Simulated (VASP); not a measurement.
# SnTe (F-43m) in VASP: further runs

SnTe is run at these levels: PBEsol, PBE0; tasks: single point.

Program: VASP 6.6.1. These are calculated values, not measurements. Logs are shortened: lines on timing, memory, paths and dates and some standing lists are left out, and cuts for length are marked.

## 1. The cell of the first run

Symmetry: F-43m, No. 216, cubic system. The conventional cell has a = 7.222 Å, b = 7.222 Å, c = 7.222 Å, α = 90.00°, β = 90.00°, γ = 90.00°. Sn (site symmetry -43m) has 4 Te at 3.13 Å within 4.1 Å. Te (site symmetry -43m) has 4 Sn at 3.13 Å within 4.1 Å.

## 2. Single point, PBEsol

Input file INCAR:

```
SYSTEM = SnTe
PREC = Accurate
ENCUT = 500
EDIFF = 1E-6
ISMEAR = 0
SIGMA = 0.01
LREAL = .False.
LASPH = .True.
NELM = 120
ALGO = Normal
ISIF = 2
LWAVE = .False.
LCHARG = .True.
GGA = PS
LELF = .True.
LVHAR = .True.
NBANDS = 17
GGA_COMPAT = .False.
```

Input file KPOINTS:

```
Automatic mesh
0
Gamma
  4 4 4
  0 0 0
```

Input file POSCAR:

```
SnTe
1.0
    0.0000000000      3.6111460000      3.6111460000
    3.6111460000      0.0000000000      3.6111460000
    3.6111460000      3.6111460000      0.0000000000
Sn Te
1 1
Direct
    0.0000000000      0.0000000000      0.0000000000
    0.2500000000      0.2500000000      0.2500000000
```

Potentials or basis: VASP PAW PBE potentials, release 64 (Sn_d, Te).

The run is started by

```console
cat potpaw_PBE.64/Sn_d/POTCAR potpaw_PBE.64/Te/POTCAR > POTCAR
mpirun -np 1 vasp_std > vasp.out
```

OUTCAR:

```text
SYSTEM = SnTe
   PREC = Accurate
   ENCUT = 500
   EDIFF = 1E-6
   ISMEAR = 0
   LREAL = .False.
   LASPH = .True.
   NELM = 120
   ISIF = 2
   GGA = PS

 ion  position               nearest neighbor table
   1  0.000  0.000  0.000-   2 3.13   2 3.13   2 3.13   2 3.13
   2  0.250  0.250  0.250-   1 3.13   1 3.13   1 3.13   1 3.13

  LATTYP: Found a face centered cubic cell.
 ALAT       =     7.2222920000

  Lattice vectors:

 A1 = (   0.0000000000,   3.6111460000,   3.6111460000)
 A2 = (   3.6111460000,   0.0000000000,   3.6111460000)
 A3 = (   3.6111460000,   3.6111460000,   0.0000000000)

Analysis of symmetry for initial positions (statically):
=====================================================================
 Subroutine PRICEL returns:
 Original cell was already a primitive cell.

 Routine SETGRP: Setting up the symmetry group for a
 face centered cubic supercell.

 Subroutine GETGRP returns: Found 24 space group operations
 (whereof 24 operations were pure point group operations)
 out of a pool of 48 trial point group operations.

The static configuration has the point symmetry T_d .

Analysis of symmetry for dynamics (positions and initial velocities):
=====================================================================
 Subroutine PRICEL returns:
 Original cell was already a primitive cell.

 Routine SETGRP: Setting up the symmetry group for a
 face centered cubic supercell.

 Subroutine GETGRP returns: Found 24 space group operations
 (whereof 24 operations were pure point group operations)
 out of a pool of 48 trial point group operations.

The dynamic configuration has the point symmetry T_d .

 Subroutine INISYM returns: Found 24 space group operations
 (whereof 24 operations are pure point group operations),
 and found     1 'primitive' translations

----------------------------------------------------------------------------------------

                                     Primitive cell

  volume of cell :      94.1814

  direct lattice vectors                    reciprocal lattice vectors
     0.000000000  3.611146000  3.611146000    -0.138460201  0.138460201  0.138460201
     3.611146000  0.000000000  3.611146000     0.138460201 -0.138460201  0.138460201
     3.611146000  3.611146000  0.000000000     0.138460201  0.138460201 -0.138460201

  length of vectors
     5.106931649  5.106931649  5.106931649     0.239820102  0.239820102  0.239820102

[... 62 lines left out ...]
   NELM   =    120;   NELMIN=  2; NELMDL= -5     # of ELM steps
   EDIFF  = 0.1E-05   stopping-criterion for ELM
   LREAL  =      F    real-space projection
   EDIFFG = 0.1E-04   stopping-criterion for IOM
   NSW    =      0    number of steps for IOM
   IBRION =     -1    ionic relax: 0-MD 1-quasi-New 2-CG
   NFREE  =      0    steps in history (QN), initial steepest desc. (CG)
   ISIF   =      2    stress and relaxation
   ISYM   =      2    0-nonsym 1-usesym 2-fastsym
   POTIM  = 0.5000    time-step for ionic-motion
   TEBEG  =    0.0;   TEEND  =   0.0 temperature during run
   PSTRESS=    0.0 pullay stress
   NELECT =      20.0000    total number of electrons
   NUPDOWN=      -1.0000    fix difference up-down
   EMIN   =  10.00;   EMAX   =-10.00  energy-range for DOS
   EFERMI =   0.00;   METHOD = LEGACY
   ISMEAR =     0;   SIGMA  =   0.01  broadening in eV -4-tet -1-fermi 0-gaus
   EFERMI_NEDOS =   21; number of points for ismear=-14 and -15
   IALGO  =     38    algorithm
   IMIX   =      4    mixing-type and parameters
     AMIX     =   0.40;   BMIX     =  1.00
     AMIX_MAG =   1.60;   BMIX_MAG =  1.00
  volume/ion in A,a.u.               =      47.09       317.78
  Fermi-wavevector in a.u.,A,eV,Ry     =   0.976704  1.845704 12.979296  0.953951
  Thomas-Fermi vector in A             =   2.107344
   LORBIT       =      0    0 simple, 1 ext, 2 COOP (PROOUT), +10 PAW based schemes
   GGA     = PS    functional components
   LHFCALC =     F    Hartree Fock is set to
   AEXX    =    0.0000 exact exchange contribution
   IVDW    =     0    specifies the selected vdW correction
   LEPSILON=     F    determine dielectric tensor
   LRPA    =     F    only Hartree local field effects (RPA)
 non-spin polarized calculation
 Gauss-broadening in eV      SIGMA  =   0.01
  energy-cutoff  :      500.00
  volume of cell :       94.18
 maximum number of plane-waves:      2421
 NGX is ok and might be reduce to    40

 number of electron      19.9999999 magnetization

 Free energy of the ion-electron system (eV)
  ---------------------------------------------------
  ext. energy  EPLUGINS =         0.00000000
  ---------------------------------------------------
  free energy    TOTEN  =        -7.61225622 eV

  energy without entropy =       -7.61221381  energy(sigma->0) =       -7.61223502

 E-fermi :   3.0815     XC(G=0):  -7.6319

 val. band max:        3.0636938959   @ k =  -0.2500   0.5000   0.2500
 cond. band min:       3.0975326834   @ k =   0.5000   0.5000   0.0000
 fundamental gap:      0.0338387875
 Fermi energy:         3.0815124686

 k-point     1 :       0.0000    0.0000    0.0000
  band No.  band energies     occupation
      1     -18.6665      2.00000
      2     -18.6665      2.00000
      3     -18.6665      2.00000
      4     -18.6572      2.00000
      5     -18.6572      2.00000
      6      -8.5139      2.00000
[... 137 lines left out ...]
      4     -18.6575      2.00000
      5     -18.6568      2.00000
      6      -7.7520      2.00000
[... 9 lines left out ...]
     16      10.8696      0.00000
     17      10.8803      0.00000

------------------------ aborting loop because EDIFF is reached ----------------------------------------

  FORCE on cell =-STRESS in cart. coord.  units (eV):
  Direction    XX          YY          ZZ          XY          YZ          ZX
  --------------------------------------------------------------------------------------
  -------------------------------------------------------------------------------------
  Total       -0.8656526     -0.8656526     -0.8656526     -0.0000000      0.0000000     -0.0000000
  in kB      -14.7261457    -14.7261457    -14.7261457     -0.0000000      0.0000000     -0.0000000
  external PRESSURE =     -14.7261457 kB  Pullay stress =       0.0000000 kB

 VOLUME and BASIS-vectors are now :
 -----------------------------------------------------------------------------
  energy-cutoff  :      500.00
  volume of cell :       94.18
      direct lattice vectors                 reciprocal lattice vectors
     0.000000000  3.611146000  3.611146000    -0.138460201  0.138460201  0.138460201
     3.611146000  0.000000000  3.611146000     0.138460201 -0.138460201  0.138460201
     3.611146000  3.611146000  0.000000000     0.138460201  0.138460201 -0.138460201

 POSITION                                       TOTAL-FORCE (eV/Angst)
 -----------------------------------------------------------------------------------
      0.00000      0.00000      0.00000         0.000000      0.000000      0.000000
      1.80557      1.80557      1.80557        -0.000000     -0.000000     -0.000000
 -----------------------------------------------------------------------------------
    total drift:                               -0.000000     -0.000000     -0.000000

  FREE ENERGIE OF THE ION-ELECTRON SYSTEM (eV)
  ---------------------------------------------------
  free  energy   TOTEN  =        -7.6122562244 eV

  energy  without entropy=       -7.6122138063  energy(sigma->0) =       -7.61223502
```

OSZICAR:

```text
N       E                     dE             d eps       ncg     rms          rms(c)
DAV:   1     0.125079438259E+03    0.12508E+03   -0.90868E+03   272   0.114E+03
DAV:   2     0.472741774838E+01   -0.12035E+03   -0.11749E+03   291   0.294E+02
DAV:   3    -0.732721113661E+01   -0.12055E+02   -0.11892E+02   322   0.893E+01
DAV:   4    -0.774276582827E+01   -0.41555E+00   -0.41535E+00   333   0.179E+01
DAV:   5    -0.776025729317E+01   -0.17491E-01   -0.17491E-01   355   0.340E+00    0.439E+00
DAV:   6    -0.761676101599E+01    0.14350E+00   -0.37357E-01   363   0.313E+00    0.286E+00
DAV:   7    -0.761247061802E+01    0.42904E-02   -0.76002E-02   290   0.108E+00    0.130E+00
DAV:   8    -0.762126668315E+01   -0.87961E-02   -0.67192E-02   338   0.125E+00    0.519E-01
DAV:   9    -0.761221902396E+01    0.90477E-02   -0.20924E-02   336   0.737E-01    0.188E-01
DAV:  10    -0.761200374406E+01    0.21528E-03   -0.33572E-03   281   0.212E-01    0.177E-01
DAV:  11    -0.761222619532E+01   -0.22245E-03   -0.12436E-03   284   0.123E-01    0.679E-02
DAV:  12    -0.761228981704E+01   -0.63622E-04   -0.19931E-04   330   0.806E-02    0.714E-02
DAV:  13    -0.761225590944E+01    0.33908E-04   -0.10898E-04   309   0.515E-02    0.263E-02
DAV:  14    -0.761225684251E+01   -0.93307E-06   -0.12627E-05   295   0.192E-02    0.176E-02
DAV:  15    -0.761225622442E+01    0.61809E-06   -0.15726E-06   213   0.502E-03
   1 F= -.76122562E+01 E0= -.76122350E+01  d E =-.424181E-04
```

stdout:

```text
POSCAR found type information on POSCAR SnTe
 POSCAR found :  2 types and       2 ions
 scaLAPACK will be used
 -----------------------------------------------------------------------------
|                                                                             |
|                                                                             |
|     You enforced a specific xc type in the INCAR file but a different       |
|     I HOPE YOU KNOW WHAT YOU ARE DOING!                                     |
|                                                                             |
 -----------------------------------------------------------------------------

 LDA part: xc-table for (Slater+PW92), standard interpolation
 POSCAR, INCAR and KPOINTS ok, starting setup
 FFT: planning ... GRIDC
 FFT: planning ... GRID_SOFT
 FFT: planning ... GRID
 WAVECAR not read
 entering main loop
```

It took 23 s on 1 thread of Intel Xeon 8259CL, shared host; peak memory 0.24 GiB.

Results:

```
Free energy            : -7.6123 eV
Pressure               : -1.5 GPa
Band gap on the k mesh : 0.03 eV (least direct gap 0.76 eV)
```

Levels at points of the mesh, in eV from the valence-band top:
```
           k point  band 6  band 7  band 8  band 9  band 10  band 11  band 12  band 13  band 14  band 15
(0.00, 0.00, 0.00)  -11.58   -5.25   -1.96   -1.96    -1.96     0.96     0.96     0.96     3.95     6.39
(0.50, 0.00, 0.00)  -11.04   -7.05   -2.49   -2.49    -2.10     1.76     1.76     3.34     5.52     6.25
(0.50, 0.50, 0.00)  -10.82   -7.41   -3.15   -3.15    -0.72     0.03     3.84     3.84     5.30     6.30
```

Caveat: semilocal functionals underestimate gaps, and a narrow one can read as zero; the PAW data sets were made with another functional, which shifts forces and pressure a little; spin-orbit coupling is left out, which moves the levels of the heavy elements.

## 3. Single point, PBE0

POSCAR is that of step 2.

Input file INCAR.step1:

```
PREC = Accurate
ENCUT = 400
EDIFF = 1E-5
ISMEAR = 0
SIGMA = 0.01
LREAL = False
LASPH = True
NELM = 120
ALGO = Normal
ISIF = 2
LWAVE = True
LCHARG = False
NBANDS = 17
GGA = PE
GGA_COMPAT = False
```

Input file INCAR.step2:

```
PREC = Accurate
ENCUT = 400
EDIFF = 1E-6
ISMEAR = 0
SIGMA = 0.01
LREAL = False
LASPH = True
NELM = 120
ALGO = Normal
ISIF = 2
LWAVE = False
LCHARG = False
GGA = PE
LHFCALC = True
AEXX = 0.25
PRECFOCK = Normal
NBANDS = 17
ISTART = 1
GGA_COMPAT = False
```

Input file KPOINTS:

```
regular mesh
0
Gamma
  4 4 4
```

Potentials or basis: VASP PAW PBE potentials, release 64 (Sn_d, Te).

The run is started by

```console
cat potpaw_PBE.64/Sn_d/POTCAR potpaw_PBE.64/Te/POTCAR > POTCAR
cp INCAR.step1 INCAR
mpirun -np 1 vasp_std > vasp.out
cp INCAR.step2 INCAR
mpirun -np 1 vasp_std > vasp.out
```

It took 15 min on 1 thread of Intel Xeon 8259CL, shared host; peak memory 0.22 GiB.

The run converged. Its results:

- Free energy: -9.4422 eV
- Pressure: -0.8 GPa
- Band gap on the k mesh: 0.99 eV (least direct gap 1.80 eV)

Levels at points of the mesh, in eV from the valence-band top:
```csv
k point,band 8,band 9,band 10,band 11,band 12,band 13
"(0.00, 0.00, 0.00)",-2.31,-2.31,-2.31,1.99,1.99,1.99
"(0.50, 0.00, 0.00)",-2.91,-2.91,-2.31,2.86,2.86,4.60
"(0.50, 0.50, 0.00)",-3.65,-3.65,-0.81,0.99,5.19,5.19
```

Caveat: the PAW data sets were made with another functional, which shifts forces and pressure a little; spin-orbit coupling is left out, which moves the levels of the heavy elements.
